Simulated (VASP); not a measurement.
Input of a VASP 6.6.1 run:

Contents of INCAR:

```
ALGO = Normal
EDIFF = 1E-6
ENCUT = 520
GGA = CA
GGA_COMPAT = F
ISIF = 2
ISMEAR = -1
LASPH = T
LCHARG = F
LREAL = Auto
LWAVE = F
NBANDS = 120
NELECT = 192.0
NELM = 120
PREC = Accurate
SIGMA = 0.01
```

Contents of KPOINTS:

```
Automatic mesh
0
Gamma
  1 1 1
  0.25 0.25 0.25
```

The input POSCAR:

```
Al14SiO24
1.0
    2.4039417600      1.3879164200      4.3742070900
   -4.8078835200      2.7758328500      8.7484141900
    0.0000000000     -5.5516656900      8.7484141900
Si Al O
1 14 24
Direct
    0.6540020100      0.3306105100      0.3376375700
    0.1485920200      0.0767054700      0.0716264000
    0.3522543800      0.1736563500      0.1740137000
    0.6472395000      0.3277773500      0.8188884500
    0.8430228200      0.4296890200      0.9279649200
    0.1466618000      0.0947998900      0.5601681900
    0.3594398600      0.1759280900      0.6713234700
    0.6507366900      0.8183973800      0.3261403700
    0.8498786300      0.9245049300      0.4282962600
    0.1168693100      0.5629650600      0.1010351000
    0.3366447000      0.6788512900      0.1752643400
    0.6509811200      0.8244580200      0.8230756700
    0.8630157600      0.9236557400      0.9222412100
    0.1904122900      0.5637688500      0.5662239500
    0.3553226300      0.6720001400      0.6820505800
    0.4452470100      0.0281587700      0.3730332600
    0.9383286000      0.1280368800      0.2807406300
    0.0430166900      0.3669027100      0.2158784000
    0.7496725200      0.2206693500      0.0269946700
    0.3075213500      0.2679500200      0.4653434300
    0.5568660800      0.4605587500      0.1371203100
    0.4462750500      0.0303303500      0.8725839200
    0.9459507200      0.1285319500      0.7725069600
    0.0561095900      0.3751625600      0.7224376300
    0.7534042700      0.2154033700      0.5247649100
    0.2496879900      0.2759992100      0.9696882400
    0.5258730400      0.4795380800      0.6415771800
    0.4314703800      0.5249433900      0.3686397300
    0.9449374900      0.6433334800      0.2615723000
    0.0589607100      0.8804282800      0.2210098700
    0.7445343800      0.7228258600      0.0298626700
    0.2508708000      0.7780960700      0.4707345400
    0.5570055000      0.9748633800      0.1221579800
    0.4340735000      0.5284656100      0.8880644800
    0.9310844000      0.6270146300      0.7856436100
    0.0588064200      0.8771669900      0.7200606900
    0.7577290700      0.7205913900      0.5279350900
    0.2561365000      0.7845709000      0.9667205500
    0.5590486500      0.9658140100      0.6275295200
```

Potentials or basis: VASP PAW LDA potentials, release 64 (Si, Al, O).

The run is started by

```bash
$ cat potpaw_LDA.64/Si/POTCAR potpaw_LDA.64/Al/POTCAR potpaw_LDA.64/O/POTCAR > POTCAR
$ mpirun -np 1 vasp_std > vasp.out
```

(1) Predict the largest force.

Answers

(1) 0.353 eV/Å.

Caveat: the k points lie up to 1.22 Å⁻¹ apart, too coarse for converged energies, forces and pressures; the cell carries a net charge on a neutralising background, which shifts energy and pressure.

Time and hardware: the LDA single point behind this (39 atoms in its input) took 4.5 min on one MPI rank of Intel Xeon 8481C. The host was shared with other jobs.
